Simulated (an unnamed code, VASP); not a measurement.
One calculation of BaTe, two programs

```
Ba Te
1.0
     4.94440    0.00000    0.00000
    -2.47220    4.28198    0.00000
     0.00000    0.00000   24.95708
Ba Te
6 6
Direct
  0.00000 0.00000 0.00000
  0.33333 0.66667 0.16752
  0.66667 0.33333 0.33248
  0.00000 0.00000 0.50000
  0.66667 0.33333 0.66752
  0.33333 0.66667 0.83248
  0.66667 0.33333 0.08496
  0.00000 0.00000 0.25000
  0.33333 0.66667 0.41504
  0.33333 0.66667 0.58496
  0.00000 0.00000 0.75000
  0.66667 0.33333 0.91504
```

Alike in both runs: functional PBE; k mesh 6 × 6 × 2; occupations gaussian, width 0.02 eV; no spin polarisation.

The unnamed code relaxed the structure, and its values are those at the end. VASP's run is a single point on that final structure, the one shown.

```csv
,VASP,unnamed code
version,VASP 6.6.1,unnamed code
potentials or method,"VASP PAW PBE potentials, release 64 (Ba_sv, Te)","scalar-relativistic, plane waves, PAW"
plane-wave cutoff (eV),520,420
valence electrons in the cell,96,156
```

|  | VASP | unnamed code | unnamed code less VASP |
| --- | --- | --- | --- |
| gap on the k mesh at the Fermi level (eV) | 1.48 | 1.55 | +0.072 |
| least direct gap on the mesh (eV) | 1.84 | 1.88 | +0.047 |
| pressure (GPa) | 0.3 | 0.0 | -0.31 |

VASP's potentials hold 96 valence electrons a cell and the unnamed code's 156, so a difference there can come from the potentials and not from the codes.

Neither program's run includes spin-orbit coupling.

Run times:

|  | unnamed code | VASP |
| --- | --- | --- |
| wall time | 190 s | not given |
| run on | 1 thread | 2 cores (one MPI rank each) |
| processor | Intel Xeon Platinum 8488C (Sapphire Rapids) | Intel Xeon Platinum 8259CL (Skylake/Cascade Lake) |
| launch command | `dft run input.yaml --threads 1 --pin off --max-ram 2560MiB --backend cpu --events-out ev --progress --plain --runs-dir out` | `mpirun -np 2 vasp_std > vasp.out` |

Each run was timed once on a shared host, so it is rough. The unnamed code's time covers its whole relaxation, of 5 steps. The unnamed code was a development build. These times show the scale of the cost.
